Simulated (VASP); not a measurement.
A run of VASP 6.6.1:

Contents of INCAR:

```
SYSTEM = Zn
PREC = Accurate ; ENCUT = 520
EDIFF = 1E-6 ; ISMEAR = 0
SIGMA = 0.15 ; LREAL = .False.
LASPH = .True. ; NELM = 100
ALGO = Fast ; ISIF = 2
LWAVE = .False. ; LCHARG = .False.
GGA = PE ; NBANDS = 12
```

File KPOINTS:

```
regular mesh
0
Gamma
  20 20 20
  0 0 0
```

File POSCAR:

```
Zn
1.0
   -0.1375037539      1.9643393415      1.8726046943
    1.9643393415     -0.1375037539      1.8726046943
    1.8268355876      1.8268355876      0.0000000000
Zn
1
Direct
    0.0000000000      0.0000000000      0.0000000000
```

Potentials or basis: VASP PAW PBE potentials, release 64 (Zn).

Command:

```sh
$ cat potpaw_PBE.64/Zn/POTCAR > POTCAR
$ mpirun -np 1 vasp_std > vasp.out
```

Hardware: 1 thread of Intel(R) Xeon(R) 6975P-C (Granite Rapids) (shared host).

Q: How long does it take, and how much memory?

A: Run time: 66 s on 1 thread of Intel(R) Xeon(R) 6975P-C (Granite Rapids), on a shared host, peak memory 0.29 GiB. Counts: scf iterations 11, k points 1166.
